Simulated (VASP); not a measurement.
# Te (P-6m2) in VASP: notebook

Runs on Te. Level: PBE. Tasks: single point, relaxation of cell and atoms.

Everything below comes from runs of VASP 6.6.1. Logs are shortened: lines on timing, memory, paths and dates and some standing lists are left out, and cuts for length are marked.

**1. The cell of the first run**

Symmetry: P-6m2, No. 187, hexagonal system. Conventional cell: a = 5.405 Å, b = 5.405 Å, c = 6.704 Å, α = 90.00°, β = 90.00°, γ = 120.00°. Within 4.3 Å of Te (site symmetry 3m) lie 11 Te at 3.25 to 3.57 Å. Within 4.1 Å of Te (site symmetry -6m2) lie 11 Te at 3.12 to 3.57 Å. Within 4.4 Å of Te (site symmetry -6m2) lie 8 Te at 3.35 to 3.52 Å. Te (site symmetry -6m2) has 9 Te at 3.12 to 3.57 Å within 4.1 Å.

**2. Single point, PBE**

File INCAR:

```
SYSTEM = Te
PREC = Accurate ; ENCUT = 520
EDIFF = 1E-6 ; ISMEAR = 0
SIGMA = 0.1 ; LREAL = .FALSE.
LASPH = .TRUE. ; NELM = 60
ALGO = Normal ; ISIF = 2
LWAVE = .FALSE. ; LCHARG = .FALSE.
GGA = PE ; NBANDS = 23
```

File KPOINTS:

```
Automatic mesh
0
G
  6 6 4
  0 0 0
```

File POSCAR:

```
Te
1.0
    5.4051458000      0.0000000000      0.0000000000
   -2.7025729000      4.6809935700      0.0000000000
    0.0000000000      0.0000000000      6.7042411000
Te
5
Direct
    0.6666666700      0.3333333300      0.7422698000
    0.6666666700      0.3333333300      0.2577302000
    0.0000000000      0.0000000000      0.0000000000
    0.0000000000      0.0000000000      0.5000000000
    0.3333333300      0.6666666700      0.0000000000
```

Potentials or basis: VASP PAW PBE potentials, release 64 (Te).

The run is started by

```console
cat potpaw_PBE.64/Te/POTCAR > POTCAR
mpirun -np 1 vasp_std > vasp.out
```

OUTCAR:

```text
SYSTEM = Te
   PREC = Accurate
   ENCUT = 520
   EDIFF = 1E-6
   ISMEAR = 0
   LREAL = .FALSE.
   LASPH = .TRUE.
   NELM = 60
   ISIF = 2
   GGA = PE

 ion  position               nearest neighbor table
   1  0.667  0.333  0.742-   2 3.25   2 3.46   4 3.52   4 3.52   4 3.52   5 3.57   3 3.57   5 3.57
                             3 3.57   3 3.57   5 3.57
   2  0.667  0.333  0.258-   1 3.25   1 3.46   4 3.52   4 3.52   4 3.52   5 3.57   3 3.57   5 3.57
                             3 3.57   3 3.57   5 3.57
   3  0.000  0.000  0.000-   5 3.12   5 3.12   5 3.12   4 3.35   4 3.35   1 3.57   2 3.57   2 3.57
                             1 3.57   2 3.57   1 3.57
   4  0.000  0.000  0.500-   3 3.35   3 3.35   1 3.52   2 3.52   1 3.52   2 3.52   1 3.52   2 3.52

   5  0.333  0.667  0.000-   3 3.12   3 3.12   3 3.12   1 3.57   2 3.57   1 3.57   2 3.57   1 3.57
                             2 3.57

  LATTYP: Found a hexagonal cell.
 ALAT       =     5.4051458000
 C/A-ratio  =     1.2403441735

  Lattice vectors:

 A1 = (   5.4051458000,   0.0000000000,   0.0000000000)
 A2 = (  -2.7025729000,   4.6809935700,   0.0000000000)
 A3 = (   0.0000000000,   0.0000000000,   6.7042411000)

Analysis of symmetry for initial positions (statically):
=====================================================================
 Subroutine PRICEL returns:
 Original cell was already a primitive cell.

 Routine SETGRP: Setting up the symmetry group for a
 hexagonal supercell.

 Subroutine GETGRP returns: Found 12 space group operations
 (whereof 12 operations were pure point group operations)
 out of a pool of 24 trial point group operations.

The static configuration has the point symmetry D_3h.

Analysis of symmetry for dynamics (positions and initial velocities):
=====================================================================
 Subroutine PRICEL returns:
 Original cell was already a primitive cell.

 Routine SETGRP: Setting up the symmetry group for a
 hexagonal supercell.

 Subroutine GETGRP returns: Found 12 space group operations
 (whereof 12 operations were pure point group operations)
 out of a pool of 24 trial point group operations.

The dynamic configuration has the point symmetry D_3h.

 Subroutine INISYM returns: Found 12 space group operations
 (whereof 12 operations are pure point group operations),
 and found     1 'primitive' translations

----------------------------------------------------------------------------------------
[... 95 lines left out ...]
   EDIFF  = 0.1E-05   stopping-criterion for ELM
   LREAL  =      F    real-space projection
   EDIFFG = 0.1E-04   stopping-criterion for IOM
   NSW    =      0    number of steps for IOM
   IBRION =     -1    ionic relax: 0-MD 1-quasi-New 2-CG
   NFREE  =      0    steps in history (QN), initial steepest desc. (CG)
   ISIF   =      2    stress and relaxation
   ISYM   =      2    0-nonsym 1-usesym 2-fastsym
   POTIM  = 0.5000    time-step for ionic-motion
   TEBEG  =    0.0;   TEEND  =   0.0 temperature during run
   PSTRESS=    0.0 pullay stress
   NELECT =      30.0000    total number of electrons
   NUPDOWN=      -1.0000    fix difference up-down
   EMIN   =  10.00;   EMAX   =-10.00  energy-range for DOS
   EFERMI =   0.00;   METHOD = LEGACY
   ISMEAR =     0;   SIGMA  =   0.10  broadening in eV -4-tet -1-fermi 0-gaus
   EFERMI_NEDOS =   21; number of points for ismear=-14 and -15
   IALGO  =     38    algorithm
   IMIX   =      4    mixing-type and parameters
     AMIX     =   0.40;   BMIX     =  1.00
     AMIX_MAG =   1.60;   BMIX_MAG =  1.00
  volume/ion in A,a.u.               =      33.93       228.94
  Fermi-wavevector in a.u.,A,eV,Ry     =   0.918932  1.736530 11.489259  0.844437
  Thomas-Fermi vector in A             =   2.044070
   LORBIT       =      0    0 simple, 1 ext, 2 COOP (PROOUT), +10 PAW based schemes
   GGA     = PE    functional components
   LHFCALC =     F    Hartree Fock is set to
   AEXX    =    0.0000 exact exchange contribution
   IVDW    =     0    specifies the selected vdW correction
   LEPSILON=     F    determine dielectric tensor
   LRPA    =     F    only Hartree local field effects (RPA)
 non-spin polarized calculation
 Gauss-broadening in eV      SIGMA  =   0.10
  energy-cutoff  :      520.00
  volume of cell :      169.63
 maximum number of plane-waves:      4597
   NGX = 21   NGY = 21   NGZ = 25

 number of electron      30.0000001 magnetization

 Free energy of the ion-electron system (eV)
  ---------------------------------------------------
  ext. energy  EPLUGINS =         0.00000000
  ---------------------------------------------------
  free energy    TOTEN  =       -13.67610193 eV

  energy without entropy =      -13.65636446  energy(sigma->0) =      -13.66623320

 E-fermi :   5.6844     XC(G=0):  -9.1255

 val. band max:        5.6323238678   @ k =   0.1667   0.0000   0.5000
 cond. band min:       5.6943621133   @ k =   0.0000   0.0000   0.2500
 fundamental gap:      0.0620382455
 Fermi energy:         5.6843549693

 k-point     1 :       0.0000    0.0000    0.0000
  band No.  band energies     occupation
      1      -7.6500      2.00000
      2      -5.3731      2.00000
      3      -4.5559      2.00000
      4      -4.3112      2.00000
      5      -3.4428      2.00000
      6       1.6380      2.00000
[... 535 lines left out ...]
     22      11.7597      0.00000
     23      12.3017      0.00000

------------------------ aborting loop because EDIFF is reached ----------------------------------------

  FORCE on cell =-STRESS in cart. coord.  units (eV):
  Direction    XX          YY          ZZ          XY          YZ          ZX
  --------------------------------------------------------------------------------------
  -------------------------------------------------------------------------------------
  Total       -2.1065623     -2.1065623     -3.2111645      0.0000000      0.0000000      0.0000000
  in kB      -19.8971015    -19.8971014    -30.3303942      0.0000000      0.0000000      0.0000000
  external PRESSURE =     -23.3748657 kB  Pullay stress =       0.0000000 kB

 VOLUME and BASIS-vectors are now :
 -----------------------------------------------------------------------------
  energy-cutoff  :      520.00
  volume of cell :      169.63
      direct lattice vectors                 reciprocal lattice vectors
     5.405145800  0.000000000  0.000000000     0.185008885  0.106814930  0.000000000
    -2.702572900  4.680993570  0.000000000     0.000000000  0.213629860  0.000000000
     0.000000000  0.000000000  6.704241100     0.000000000  0.000000000  0.149159313

 POSITION                                       TOTAL-FORCE (eV/Angst)
 -----------------------------------------------------------------------------------
      2.70257      1.56033      4.97636         0.000000     -0.000000     -0.129251
      2.70257      1.56033      1.72789         0.000000      0.000000      0.129251
      0.00000      0.00000      0.00000        -0.000000     -0.000000     -0.000000
      0.00000      0.00000      3.35212         0.000000     -0.000000     -0.000000
     -0.00000      3.12066      0.00000        -0.000000     -0.000000     -0.000000
 -----------------------------------------------------------------------------------
    total drift:                               -0.000010      0.000006      0.000000

  FREE ENERGIE OF THE ION-ELECTRON SYSTEM (eV)
  ---------------------------------------------------
  free  energy   TOTEN  =       -13.6761019285 eV

  energy  without entropy=      -13.6563644615  energy(sigma->0) =      -13.66623320
```

Run time: 47 s. Hardware: 1 thread of AMD EPYC 9R45 (Zen 5), shared host; peak memory 0.24 GiB.

What came out:

```
Free energy            : -13.6761 eV
Pressure               : -2.3 GPa
Largest force          : 0.129 eV/Å
Band gap on the k mesh : zero (bands 15 and 16 overlap by 1.63 eV)
```

Forces on the atoms (eV/Å):
```
Te   0.000  0.000 -0.129
Te   0.000  0.000  0.129
Te   0.000  0.000  0.000
Te   0.000  0.000  0.000
Te   0.000  0.000  0.000
```

Stress tensor (GPa, compression positive):
```
-1.99  0.00  0.00
 0.00 -1.99  0.00
 0.00  0.00 -3.03
```

Caveat: spin-orbit coupling is left out, which moves the levels of the heavy elements.

**3. Single point, PBE**

This run uses another cell than the first one, of 32.03 Å³/atom.

File INCAR:

```
  ALGO = Normal
  EDIFF = 1E-6
  ENCUT = 520
  GGA = PE
  ISIF = 2
  ISMEAR = 0
  LASPH = True
  LCHARG = True
  LELF = True
  LREAL = False
  LVHAR = True
  LWAVE = False
  NBANDS = 23
  NELM = 80
  PREC = Accurate
  SIGMA = 0.1
```

File KPOINTS:

```
k-points
0
Gamma
  12 12 6
```

File POSCAR:

```
Te
1.0
    5.3693603997      0.0000000000      0.0000000000
   -2.6846801999      4.6500025082      0.0000000000
    0.0000000000      0.0000000000      6.4142807533
Te
5
Direct
    0.6666666667      0.3333333333      0.7390644844
    0.6666666667      0.3333333333      0.2609355156
    0.0000000000      0.0000000000      0.0000000000
    0.0000000000      0.0000000000      0.5000000000
    0.3333333333      0.6666666667      0.0000000000
```

Potentials or basis: VASP PAW PBE potentials, release 64 (Te).

The run is started by

```console
cat potpaw_PBE.64/Te/POTCAR > POTCAR
mpirun -np 1 vasp_std > vasp.out
```

Run time: 1.9 min. Hardware: 1 thread of AMD EPYC 9R45 (Zen 5), shared host; peak memory 0.35 GiB.

It converged, with:

| Property | Result |
| --- | --- |
| Free energy | -13.8049 eV |
| Pressure | -0.1 GPa |
| Band gap on the k mesh | zero (bands 15 and 16 overlap by 1.62 eV) |

Forces on the atoms (eV/Å):
```
Te   0.000  0.000  0.003
Te   0.000  0.000 -0.003
Te   0.000  0.000  0.000
Te   0.000  0.000  0.000
Te   0.000  0.000  0.000
```

Levels at points of the mesh, in eV from the Fermi level:
```
           k point  band 13  band 14  band 15  band 16  band 17  band 18
(0.00, 0.00, 0.00)    -1.18    -1.18    -1.08    -1.08     1.46     1.46
(0.50, 0.00, 0.00)    -1.48     0.06     0.49     0.74     1.13     1.22
(0.00, 0.00, 0.50)    -2.34    -0.90    -0.49    -0.49    -0.32     0.03
(0.50, 0.00, 0.50)    -0.79    -0.19    -0.18    -0.16     0.66     0.77
```

Caveat: spin-orbit coupling is left out, which moves the levels of the heavy elements.

**4. Relaxation of cell and atoms, PBE**

File INCAR:

```
SYSTEM = Te
PREC     = Accurate       ! precision mode
ENCUT    = 600            ! plane-wave cutoff, eV
EDIFF    = 1E-6           ! SCF threshold, eV
ISMEAR   = 0              ! smearing method
SIGMA    = 0.1            ! smearing width, eV
LREAL    = .FALSE.        ! projectors in reciprocal space
LASPH    = .TRUE.         ! aspherical terms in the spheres
NELM     = 80             ! most SCF steps
ALGO     = Normal         ! electronic algorithm
ISIF     = 3              ! what is computed and relaxed
LWAVE    = .FALSE.        ! write WAVECAR
LCHARG   = .FALSE.        ! write CHGCAR
GGA      = PE             ! functional
IBRION   = 2              ! ionic algorithm
NSW      = 100            ! ionic steps
EDIFFG   = -0.01          ! ionic threshold
```

File KPOINTS:

```
Automatic mesh
0
G
  12 12 6
  0 0 0
```

File POSCAR:

```
Te
1.0
    5.4051458000      0.0000000000      0.0000000000
   -2.7025729000      4.6809935700      0.0000000000
    0.0000000000      0.0000000000      6.7042411000
Te
5
Direct
    0.6666666700      0.3333333300      0.7422698000
    0.6666666700      0.3333333300      0.2577302000
    0.0000000000      0.0000000000      0.0000000000
    0.0000000000      0.0000000000      0.5000000000
    0.3333333300      0.6666666700      0.0000000000
```

The run is started by

```console
cat potpaw_PBE.64/Te/POTCAR > POTCAR
mpirun -np 1 vasp_std > vasp.out
```

It took 15 min on 1 thread of AMD EPYC 9R45 (Zen 5), shared host; peak memory 0.48 GiB.

Results (log left out):

| Quantity | Value |
| --- | --- |
| Free energy | -13.8053 eV |
| Relaxed volume | 31.97 Å³/atom |
| Relaxed cell | a = 5.366 Å, b = 5.366 Å, c = 6.409 Å, α = 90.00°, β = 90.00°, γ = 120.00° |
| Space group after relaxing (to 0.1 Å) | P-6m2 (No. 187) |
| Energy gained by relaxing | 21.0 meV/atom |
| Ionic steps | 10 |
| Pressure after relaxing | 0.0 GPa |
| Largest force after relaxing | 0.006 eV/Å |
| Band gap on the k mesh | zero (bands 15 and 16 overlap by 1.62 eV) |

Forces in eV/Å, atoms in the order of the input:
```
Te   0.000  0.000 -0.006
Te   0.000  0.000  0.006
Te   0.000  0.000  0.000
Te   0.000  0.000  0.000
Te   0.000  0.000  0.000
```

Step by step:
| step | energy change (eV) | largest force (eV/Å) | pressure (GPa) | volume (Å³) |
| --- | --- | --- | --- | --- |
| 1 | 0.0000 | 0.1138 | -2.38 | 169.63 |
| 2 | -0.0898 | 0.0682 | 0.69 | 157.54 |
| 3 | -0.0921 | 0.0756 | 0.20 | 159.09 |
| 4 | -0.1017 | 0.0493 | 0.16 | 159.25 |
| 5 | -0.1046 | 0.0190 | 0.14 | 159.37 |
| 6 | -0.1048 | 0.0198 | -0.07 | 160.10 |
| 7 | -0.1048 | 0.0196 | -0.01 | 159.87 |
| 8 | -0.1048 | 0.0196 | -0.01 | 159.86 |
| 9 | -0.1049 | 0.0162 | 0.00 | 159.86 |
| 10 | -0.1049 | 0.0063 | 0.00 | 159.85 |

Final structure:
```
Te
1.0
     5.36650    0.00000    0.00000
    -2.68325    4.64752    0.00000
     0.00000    0.00000    6.40925
Te
5
Direct
  0.66667 0.33333 0.73964
  0.66667 0.33333 0.26036
  0.00000 0.00000 0.00000
  0.00000 0.00000 0.50000
  0.33333 0.66667 0.00000
```

Levels at points of the mesh, in eV from the Fermi level:
| k point | band 11 | band 12 | band 13 | band 14 | band 15 | band 16 | band 17 | band 18 | band 19 |
| --- | --- | --- | --- | --- | --- | --- | --- | --- | --- |
| (0.00, 0.00, 0.00) | -3.84 | -1.18 | -1.18 | -1.18 | -1.09 | -1.09 | 1.48 | 1.48 | 1.59 |
| (0.50, 0.00, 0.00) | -2.32 | -1.50 | -1.48 | 0.06 | 0.48 | 0.74 | 1.14 | 1.22 | 2.02 |
| (0.00, 0.00, 0.50) | -3.13 | -3.13 | -2.35 | -0.90 | -0.49 | -0.49 | -0.31 | 0.03 | 2.33 |
| (0.50, 0.00, 0.50) | -2.25 | -1.79 | -0.79 | -0.19 | -0.18 | -0.17 | 0.67 | 0.77 | 1.04 |

Caveat: spin-orbit coupling is left out, which moves the levels of the heavy elements.

**5. Summary**

| task | cell | k mesh | cutoff (eV) | gap on the mesh (eV) | pressure (GPa) | largest force (eV/Å) |
| --- | --- | --- | --- | --- | --- | --- |
| single point | a = 5.405, b = 5.405, c = 6.704 Å, angles 90.0, 90.0, 120.0°, 5 atoms, atomic positions A | 6 × 6 × 4 | 520 | none | -2.3 | 0.13 |
| single point | a = 5.369, b = 5.369, c = 6.414 Å, angles 90.0, 90.0, 120.0°, 5 atoms, atomic positions B | 12 × 12 × 6 | 520 | none | -0.1 | - |
| relaxation of cell and atoms | relaxed from a = 5.405, b = 5.405, c = 6.704 Å, angles 90.0, 90.0, 120.0°, 5 atoms, atomic positions A | 12 × 12 × 6 | 600 | none | 0.0 | 0.01 |

Alike in all rows: level PBE; potentials or basis VASP PAW PBE potentials, release 64 (Te); no spin polarisation; smearing gaussian 0.1 eV.

Caveats: spin-orbit coupling is left out, which moves the levels of the heavy elements.

Absolute energies hang on the potentials; compare differences alone.

The gap in the log of VASP goes by the Fermi energy; the results here count the filled bands.